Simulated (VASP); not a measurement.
# HfC (I4/mmm) in VASP: further runs

The runs below take HfC through single point, with PBEsol.

Everything below comes from runs of VASP 6.6.1. Logs are shortened: lines on timing, memory, paths and dates and some standing lists are left out, and cuts for length are marked.

## (1) The cell of the first run

It takes space group I4/mmm (No. 139, tetragonal). The conventional cell has a = 3.288 Å, b = 3.288 Å, c = 4.511 Å, α = 90.00°, β = 90.00°, γ = 90.00°. Within 3.0 Å of Hf (site symmetry 4/mmm) lie 6 C at 2.26 to 2.33 Å. Within 3.0 Å of C (site symmetry 4/mmm) lie 6 Hf at 2.26 to 2.33 Å.

## (2) Single point, PBEsol (zz strain of -3 %)

INCAR reads:

```
SYSTEM = HfC
  PREC = Accurate
  ENCUT = 520
  EDIFF = 1E-6
  ISMEAR = -1
  SIGMA = 0.05
  LREAL = .False.
  LASPH = .True.
  NELM = 60
  ALGO = Normal
  ISIF = 2
  LWAVE = .False.
  LCHARG = .False.
  GGA = PS
  NBANDS = 14
```

KPOINTS reads:

```
regular mesh
0
Gamma
  15 15 15
  0 0 0
```

POSCAR reads:

```
HfC
1.0
    0.0000000000      2.3250000000      2.2552500000
    2.3250000000      0.0000000000      2.2552500000
    2.3250000000      2.3250000000      0.0000000000
Hf C
1 1
Direct
    0.5000000000      0.5000000000      0.5000000000
    0.0000000000      0.0000000000      0.0000000000
```

Potentials or basis: VASP PAW PBE potentials, release 64 (Hf_pv, C).

On the command line:

```bash
$ cat potpaw_PBE.64/Hf_pv/POTCAR potpaw_PBE.64/C/POTCAR > POTCAR
$ mpirun -np 1 vasp_std > vasp.out
```

OUTCAR:

```text
SYSTEM = HfC
   PREC = Accurate
   ENCUT = 520
   EDIFF = 1E-6
   ISMEAR = -1
   LREAL = .False.
   LASPH = .True.
   NELM = 60
   ISIF = 2
   GGA = PS

 ion  position               nearest neighbor table
   1  0.500  0.500  0.500-   2 2.26   2 2.26   2 2.33   2 2.33   2 2.33   2 2.33
   2  0.000  0.000  0.000-   1 2.26   1 2.26   1 2.33   1 2.33   1 2.33   1 2.33

  LATTYP: Found a body centered tetragonal cell.
 ALAT       =     3.2880465325
 C/A-ratio  =     1.3717871555

  Lattice vectors:

 A1 = (   0.0000000000,  -2.3250000000,  -2.2552500000)
 A2 = (   0.0000000000,   2.3250000000,  -2.2552500000)
 A3 = (   2.3250000000,   0.0000000000,   2.2552500000)

Analysis of symmetry for initial positions (statically):
=====================================================================
 Subroutine PRICEL returns:
 Original cell was already a primitive cell.

 Routine SETGRP: Setting up the symmetry group for a
 body centered tetragonal supercell.

 Subroutine GETGRP returns: Found 16 space group operations
 (whereof 16 operations were pure point group operations)
 out of a pool of 16 trial point group operations.

The static configuration has the point symmetry D_4h.

Analysis of symmetry for dynamics (positions and initial velocities):
=====================================================================
 Subroutine PRICEL returns:
 Original cell was already a primitive cell.

 Routine SETGRP: Setting up the symmetry group for a
 body centered tetragonal supercell.

 Subroutine GETGRP returns: Found 16 space group operations
 (whereof 16 operations were pure point group operations)
 out of a pool of 16 trial point group operations.

The dynamic configuration has the point symmetry D_4h.

 Subroutine INISYM returns: Found 16 space group operations
 (whereof 16 operations are pure point group operations),
 and found     1 'primitive' translations

----------------------------------------------------------------------------------------

                                     Primitive cell

  volume of cell :      24.3821

  direct lattice vectors                    reciprocal lattice vectors
     0.000000000  2.325000000  2.255250000    -0.215053763  0.215053763  0.221704911
     2.325000000  0.000000000  2.255250000     0.215053763 -0.215053763  0.221704911
     2.325000000  2.325000000  0.000000000     0.215053763  0.215053763 -0.221704911

  length of vectors
     3.239101351  3.239101351  3.288046533     0.376363268  0.376363268  0.376363268

  position of ions in fractional coordinates (direct lattice)
     0.500000000  0.500000000  0.500000000
     0.000000000  0.000000000  0.000000000

  ion indices of the primitive-cell ions
   primitive index   ion index
                 1           1
                 2           2

----------------------------------------------------------------------------------------

 KPOINTS: regular mesh

Automatic generation of k-mesh.
 Grid dimensions read from file:
 generate k-points for:   15   15   15

 Generating k-lattice:

  Cartesian coordinates                     Fractional coordinates (reciprocal lattice)
    -0.014336918  0.014336918  0.014780327     0.066666667 -0.000000000  0.000000000
     0.014336918 -0.014336918  0.014780327    -0.000000000  0.066666667  0.000000000
     0.014336918  0.014336918 -0.014780327     0.000000000  0.000000000  0.066666667

  Length of vectors
     0.025090885  0.025090885  0.025090885

  Shift w.r.t. Gamma in fractional coordinates (k-lattice)
     0.000000000  0.000000000  0.000000000

 Subroutine IBZKPT returns following result:
 ===========================================

 Found    288 irreducible k-points:

 Following reciprocal coordinates:
            Coordinates               Weight
  0.000000  0.000000  0.000000      1.000000
  0.066667  0.000000  0.000000      8.000000
  0.133333  0.000000  0.000000      8.000000
  0.200000 -0.000000  0.000000      8.000000
  0.266667  0.000000  0.000000      8.000000
  0.333333  0.000000  0.000000      8.000000
[... 16 lines left out ...]
  0.133333  0.133333  0.000000      2.000000
  0.200000  0.133333  0.000000      8.000000
 [... further k-points ...]
   k-points           NKPTS =    288   k-points in BZ     NKDIM =    288   number of bands    NBANDS=     14
   number of dos      NEDOS =    301   number of ions     NIONS =      2
   total plane-waves  NPLWV =  13824
   dimension x,y,z NGX =    24 NGY =   24 NGZ =   24
   dimension x,y,z NGXF=    48 NGYF=   48 NGZF=   48
   ions per type =               1   1
   NGX,Y,Z   is equivalent  to a cutoff of  12.32, 12.32, 12.13 a.u.
   NGXF,Y,Z  is equivalent  to a cutoff of  24.64, 24.64, 24.27 a.u.
 SYSTEM =  HfC
   PREC   = accura    normal or accurate (medium, high low for compatibility)
   ISTART =      0    job   : 0-new  1-cont  2-samecut
   ICHARG =      2    charge: 1-file 2-atom 10-const
   ISPIN  =      1    spin polarized calculation?
   LNONCOLLINEAR =      F non collinear calculations
   LSORBIT =      F    spin-orbit coupling
   LASPH  =      T    aspherical Exc in radial PAW
   ENCUT  =  520.0 eV  38.22 Ry    6.18 a.u.   6.02  6.02  6.11*2*pi/ulx,y,z
   NELM   =     60;   NELMIN=  2; NELMDL= -5     # of ELM steps
   EDIFF  = 0.1E-05   stopping-criterion for ELM
   LREAL  =      F    real-space projection
   EDIFFG = 0.1E-04   stopping-criterion for IOM
   NSW    =      0    number of steps for IOM
   IBRION =     -1    ionic relax: 0-MD 1-quasi-New 2-CG
   NFREE  =      0    steps in history (QN), initial steepest desc. (CG)
   ISIF   =      2    stress and relaxation
   ISYM   =      2    0-nonsym 1-usesym 2-fastsym
   POTIM  = 0.5000    time-step for ionic-motion
   TEBEG  =    0.0;   TEEND  =   0.0 temperature during run
   PSTRESS=    0.0 pullay stress
   NELECT =      14.0000    total number of electrons
   NUPDOWN=      -1.0000    fix difference up-down
   EMIN   =  10.00;   EMAX   =-10.00  energy-range for DOS
   EFERMI =   0.00;   METHOD = LEGACY
   ISMEAR =    -1;   SIGMA  =   0.05  broadening in eV -4-tet -1-fermi 0-gaus
   EFERMI_NEDOS =   21; number of points for ismear=-14 and -15
   IALGO  =     38    algorithm
   IMIX   =      4    mixing-type and parameters
     AMIX     =   0.40;   BMIX     =  1.00
     AMIX_MAG =   1.60;   BMIX_MAG =  1.00
  volume/ion in A,a.u.               =      12.19        82.27
  Fermi-wavevector in a.u.,A,eV,Ry     =   1.360695  2.571340 25.191046  1.851490
  Thomas-Fermi vector in A             =   2.487335
   LORBIT       =      0    0 simple, 1 ext, 2 COOP (PROOUT), +10 PAW based schemes
   GGA     = PS    functional components
   LHFCALC =     F    Hartree Fock is set to
   AEXX    =    0.0000 exact exchange contribution
   IVDW    =     0    specifies the selected vdW correction
   LEPSILON=     F    determine dielectric tensor
   LRPA    =     F    only Hartree local field effects (RPA)
 non-spin polarized calculation
  energy-cutoff  :      520.00
  volume of cell :       24.38
 maximum number of plane-waves:       669
   NGX = 13   NGY = 13   NGZ = 13

 number of electron      14.0000002 magnetization

 Free energy of the ion-electron system (eV)
  ---------------------------------------------------
  ext. energy  EPLUGINS =         0.00000000
  ---------------------------------------------------
  free energy    TOTEN  =       -22.17498448 eV

  energy without entropy =      -22.17266497  energy(sigma->0) =      -22.17382473

 E-fermi :   6.0297     XC(G=0): -12.5694

 val. band max:        6.0260368788   @ k =   0.1333   0.0000   0.1333
 cond. band min:       6.0373525975   @ k =   0.1333  -0.0000   0.0667
 fundamental gap:      0.0113157187
 Fermi energy:         6.0296638784

 k-point     1 :       0.0000    0.0000    0.0000
  band No.  band energies     occupation
      1     -23.3171      2.00000
      2     -23.3171      2.00000
      3     -23.2899      2.00000
      4      -6.4031      2.00000
      5       7.0274      0.00000
      6       7.0274      0.00000
      7       7.2055      0.00000
      8       7.2881      0.00000
      9       7.2881      0.00000
     10       7.6236      0.00000
     11       9.2910      0.00000
     12       9.6150      0.00000
     13      13.3517      0.00000
     14      17.0859      0.00000

 k-point     2 :       0.0667    0.0000    0.0000
  band No.  band energies     occupation
      1     -23.3469      2.00000
      2     -23.3213      2.00000
      3     -23.2985      2.00000
      4      -6.2842      2.00000
      5       6.2082      0.05470
      6       6.4018      0.00117
      7       6.5721      0.00004
      8       7.5779      0.00000
      9       7.7191      0.00000
     10       8.0096      0.00000
     11       9.8712      0.00000
     12      10.2040      0.00000
     13      13.6076      0.00000
     14      17.4171      0.00000

 k-point     3 :       0.1333    0.0000    0.0000
  band No.  band energies     occupation
      1     -23.4443      2.00000
      2     -23.3330      2.00000
      3     -23.3084      2.00000
      4      -5.9391      2.00000
      5       5.0496      2.00000
      6       5.5168      1.99993
      7       5.6801      1.99816
      8       7.9818      0.00000
      9       8.0984      0.00000
     10       8.4385      0.00000
     11      11.0728      0.00000
     12      11.4291      0.00000
     13      14.2636      0.00000
     14      18.3284      0.00000
[... 324 lines left out ...]
 k-point    23 :       0.1333    0.1333    0.0000
  band No.  band energies     occupation
      1     -23.4201      2.00000
      2     -23.3651      2.00000
      3     -23.3651      2.00000
      4      -5.7607      2.00000
      5       4.3326      2.00000
      6       5.7791      1.98675
      7       5.7791      1.98675
      8       6.7511      0.00000
      9       9.4724      0.00000
     10       9.4724      0.00000
     11       9.5978      0.00000
     12      11.5243      0.00000
     13      15.5224      0.00000
     14      18.8080      0.00000

 k-point    24 :       0.2000    0.1333    0.0000
  band No.  band energies     occupation
      1     -23.5223      2.00000
      2     -23.3889      2.00000
      3     -23.3707      2.00000
      4      -5.3777      2.00000
      5       3.5245      2.00000
      6       5.1885      2.00000
      7       5.4105      1.99999
      8       6.7856      0.00000
      9       9.5828      0.00000
     10      10.0184      0.00000
     11      10.6563      0.00000
     12      12.2065      0.00000
     13      16.5112      0.00000
     14      19.7723      0.00000

 [... further k-points ...]

------------------------ aborting loop because EDIFF is reached ----------------------------------------

  FORCE on cell =-STRESS in cart. coord.  units (eV):
  Direction    XX          YY          ZZ          XY          YZ          ZX
  --------------------------------------------------------------------------------------
  -------------------------------------------------------------------------------------
  Total       -0.5971596     -0.5971596      1.5477227      0.0000000     -0.0000000      0.0000000
  in kB      -39.2401269    -39.2401269    101.7028510      0.0000000     -0.0000000      0.0000000
  external PRESSURE =       7.7408658 kB  Pullay stress =       0.0000000 kB

 VOLUME and BASIS-vectors are now :
 -----------------------------------------------------------------------------
  energy-cutoff  :      520.00
  volume of cell :       24.38
      direct lattice vectors                 reciprocal lattice vectors
     0.000000000  2.325000000  2.255250000    -0.215053763  0.215053763  0.221704911
     2.325000000  0.000000000  2.255250000     0.215053763 -0.215053763  0.221704911
     2.325000000  2.325000000  0.000000000     0.215053763  0.215053763 -0.221704911

 POSITION                                       TOTAL-FORCE (eV/Angst)
 -----------------------------------------------------------------------------------
      2.32500      2.32500      2.25525        -0.000000      0.000000      0.000000
      0.00000      0.00000      0.00000         0.000000     -0.000000      0.000000
 -----------------------------------------------------------------------------------
    total drift:                                0.000000     -0.000000      0.000000

  FREE ENERGIE OF THE ION-ELECTRON SYSTEM (eV)
  ---------------------------------------------------
  free  energy   TOTEN  =       -22.1749844760 eV

  energy  without entropy=      -22.1726649742  energy(sigma->0) =      -22.17382473
```

Wall time 53 s (1 thread of AMD EPYC 7R13 (Zen 3), shared host); peak memory 0.19 GiB.

Results:

| Quantity | Value |
| --- | --- |
| Free energy | -22.1750 eV |
| Pressure | 0.8 GPa |
| Band gap on the k mesh | zero (bands 7 and 8 overlap by 1.79 eV) |

Stress tensor (GPa, compression positive):
```
-3.92  0.00  0.00
 0.00 -3.92  0.00
 0.00  0.00 10.17
```

Levels at points of the mesh, in eV from the Fermi level:
```tsv
k point	band 5	band 6	band 7	band 8	band 9	band 10
(0.00, 0.00, 0.00)	1.00	1.00	1.18	1.26	1.26	1.59
```

Caveat: the cell differs from its parent crystal (zz strain of -3 %); the stress differs along the axes, from -4 to 10 GPa; the PAW data sets were made with another functional, which shifts forces and pressure a little; spin-orbit coupling is left out, which moves the levels of the heavy elements.

## (3) Single point, PBEsol (zz strain of -1 %)

INCAR reads:

```
ALGO     = Normal         # electronic algorithm
EDIFF    = 1E-6           # SCF threshold, eV
ENCUT    = 520            # plane-wave cutoff, eV
GGA      = PS             # functional
ISIF     = 2              # what is computed and relaxed
ISMEAR   = -1             # smearing method
LASPH    = True           # aspherical terms in the spheres
LCHARG   = True           # write CHGCAR
LELF     = True           # ELF
LREAL    = False          # projectors in reciprocal space
LVHAR    = True         
LWAVE    = False          # write WAVECAR
NBANDS   = 14             # bands
NELM     = 60             # most SCF steps
PREC     = Accurate       # precision mode
SIGMA    = 0.05           # smearing width, eV
```

KPOINTS reads:

```
k-points
0
Gamma
  15 15 15
```

POSCAR reads:

```
HfC
1.0
    0.0000000000      2.3250000000      2.3017500000
    2.3250000000      0.0000000000      2.3017500000
    2.3250000000      2.3250000000      0.0000000000
Hf C
1 1
Direct
    0.5000000000      0.5000000000      0.5000000000
    0.0000000000      0.0000000000      0.0000000000
```

Potentials or basis: VASP PAW PBE potentials, release 64 (Hf_pv, C).

On the command line:

```bash
$ cat potpaw_PBE.64/Hf_pv/POTCAR potpaw_PBE.64/C/POTCAR > POTCAR
$ mpirun -np 1 vasp_std > vasp.out
```

Wall time 58 s (1 thread of AMD EPYC 7R13 (Zen 3), shared host); peak memory 0.19 GiB.

It converged, with:

* Free energy: -22.1873 eV
* Pressure: -4.6 GPa
* Band gap on the k mesh: zero (bands 7 and 8 overlap by 1.55 eV)

Stress tensor (GPa, compression positive):
```
-6.00  0.00  0.00
 0.00 -6.00  0.00
 0.00  0.00 -1.94
```

Levels at points of the mesh, in eV from the Fermi level:
| k point | band 5 | band 6 | band 7 | band 8 | band 9 | band 10 |
| --- | --- | --- | --- | --- | --- | --- |
| (0.00, 0.00, 0.00) | 1.05 | 1.05 | 1.10 | 1.35 | 1.35 | 1.45 |

Caveat: the cell differs from its parent crystal (zz strain of -1 %); the cell stands under tension; the PAW data sets were made with another functional, which shifts forces and pressure a little; spin-orbit coupling is left out, which moves the levels of the heavy elements.

## (4) Single point, PBEsol (zz strain of +2 %)

INCAR reads:

```
SYSTEM = HfC
PREC     = Accurate       ! precision mode
ENCUT    = 520            ! plane-wave cutoff, eV
EDIFF    = 1E-6           ! SCF threshold, eV
ISMEAR   = -1             ! smearing method
SIGMA    = 0.05           ! smearing width, eV
LREAL    = .False.        ! projectors in reciprocal space
LASPH    = .True.         ! aspherical terms in the spheres
NELM     = 100            ! most SCF steps
ALGO     = Normal         ! electronic algorithm
ISIF     = 2              ! what is computed and relaxed
LWAVE    = .False.        ! write WAVECAR
LCHARG   = .True.         ! write CHGCAR
GGA      = PS             ! functional
LELF     = .True.         ! ELF
LVHAR    = .True.       
NBANDS   = 14             ! bands
```

KPOINTS reads:

```
Automatic mesh
0
Gamma
  15 15 15
  0 0 0
```

POSCAR reads:

```
HfC
1.0
    0.0000000000      2.3250000000      2.3715000000
    2.3250000000      0.0000000000      2.3715000000
    2.3250000000      2.3250000000      0.0000000000
Hf C
1 1
Direct
    0.5000000000      0.5000000000      0.5000000000
    0.0000000000      0.0000000000      0.0000000000
```

On the command line:

```bash
$ cat potpaw_PBE.64/Hf_pv/POTCAR potpaw_PBE.64/C/POTCAR > POTCAR
$ mpirun -np 1 vasp_std > vasp.out
```

Wall time 79 s (1 thread of AMD EPYC 7R13 (Zen 3), shared host); peak memory 0.21 GiB.

Results (log left out):

```yaml
Free_energy: -22.1446 eV
Pressure: -11.1 GPa
Band_gap_on_the_k_mesh: zero (bands 7 and 8 overlap by 1.50 eV)
```

Stress tensor (GPa, compression positive):
```
 -8.89   0.00   0.00
  0.00  -8.89   0.00
  0.00   0.00 -15.59
```

Levels at points of the mesh, in eV from the Fermi level:
| k point | band 5 | band 6 | band 7 | band 8 | band 9 | band 10 |
| --- | --- | --- | --- | --- | --- | --- |
| (0.00, 0.00, 0.00) | 0.99 | 1.08 | 1.08 | 1.23 | 1.44 | 1.44 |

Caveat: the cell differs from its parent crystal (zz strain of +2 %); the stress differs along the axes, from -16 to -9 GPa; the PAW data sets were made with another functional, which shifts forces and pressure a little; spin-orbit coupling is left out, which moves the levels of the heavy elements.

## (5) Summary

| cell | gap on the mesh (eV) | pressure (GPa) |
| --- | --- | --- |
| a = 3.239, b = 3.239, c = 3.288 Å, angles 59.5, 59.5, 61.0°, 2 atoms | none | 0.8 |
| a = 3.272, b = 3.272, c = 3.288 Å, angles 59.8, 59.8, 60.3°, 2 atoms | none | -4.6 |
| a = 3.321, b = 3.321, c = 3.288 Å, angles 60.3, 60.3, 59.3°, 2 atoms | none | -11.1 |

Alike in all rows: task single point; level PBEsol; potentials or basis VASP PAW PBE potentials, release 64 (Hf_pv, C); no spin polarisation; k mesh 15 × 15 × 15; cutoff (eV) 520; smearing fermi-dirac 0.05 eV.

Caveats: the PAW data sets were made with another functional, which shifts forces and pressure a little; spin-orbit coupling is left out, which moves the levels of the heavy elements; the stress differs along the axes, from -4 to 10 GPa (at least some runs); the cell stands under tension (at least some runs); the stress differs along the axes, from -16 to -9 GPa (at least some runs).

Total energies depend on the potentials used, so only differences within one code and one set of settings carry meaning.
